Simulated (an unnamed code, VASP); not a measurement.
## Ni3RhF: VASP beside the unnamed code

Contents of INCAR:

```
PREC = Accurate
ENCUT = 600
EDIFF = 1E-6
ISMEAR = -1
SIGMA = 0.1
LREAL = False
LASPH = True
NELM = 120
ALGO = Normal
ISIF = 2
LWAVE = False
LCHARG = False
GGA = PE
NBANDS = 34
GGA_COMPAT = False
```

KPOINTS

```
Automatic mesh
0
Gamma
  5 5 5
```

POSCAR

```
Ni3RhF
1.0
    3.8113610000      0.0000000000      0.0000000000
    0.0000000000      3.8113610000      0.0000000000
    0.0000000000      0.0000000000      3.8113610000
Rh F Ni
1 1 3
Direct
    0.0000000000      0.0000000000      0.0000000000
    0.5000000000      0.5000000000      0.5000000000
    0.0000000000      0.5000000000      0.5000000000
    0.5000000000      0.0000000000      0.5000000000
    0.5000000000      0.5000000000      0.0000000000
```

Input for the unnamed code:

```yaml
crystal:
  lattice:
    - [3.811361, 0.0, 0.0]
    - [0.0, 3.811361, 0.0]
    - [0.0, 0.0, 3.811361]
  atoms:
    - { symbol: Rh, position: [0.0, 0.0, 0.0] }
    - { symbol: F, position: [0.5, 0.5, 0.5] }
    - { symbol: Ni, position: [0.0, 0.5, 0.5] }
    - { symbol: Ni, position: [0.5, 0.0, 0.5] }
    - { symbol: Ni, position: [0.5, 0.5, 0.0] }
  symmetry: { tolerance: 0.0003 }
kpoints:
  mp_grid: { grid: [5, 5, 5], shift: [0, 0, 0] }
magnetization:
  spin_polarized: false
scf:
  occupations: { method: fermi_dirac }
hamiltonian:
  pseudopotentials: { kind: paw }
  xc: pbe
basis:
  ecutwfc: 420
output:
  forces: true
  stress: true
  eigenvalues: true
```

Alike in both runs: task single point; functional PBE; k mesh 5 × 5 × 5; no spin polarisation.

|  | VASP | unnamed code |
| --- | --- | --- |
| version | VASP 6.6.1 | unnamed code |
| potentials or method | VASP PAW PBE potentials, release 64 (Rh_pv, F, Ni) | PAW plane waves |
| plane-wave cutoff (eV) | 600 | 420 |
| occupations | fermi-dirac, width 0.1 eV | fermi-dirac |
| valence electrons in the cell | 52 | 78 |

|  | VASP | unnamed code | unnamed code less VASP |
| --- | --- | --- | --- |
| gap on the k mesh at the Fermi level (eV) | none | none | - |
| pressure (GPa) | 17.8 | 17.6 | -0.23 |

A gap of «none» marks a metal or a gap that the smearing closes. VASP's potentials hold 52 valence electrons a cell and the unnamed code's 78, so a difference there can come from the potentials and not from the codes.
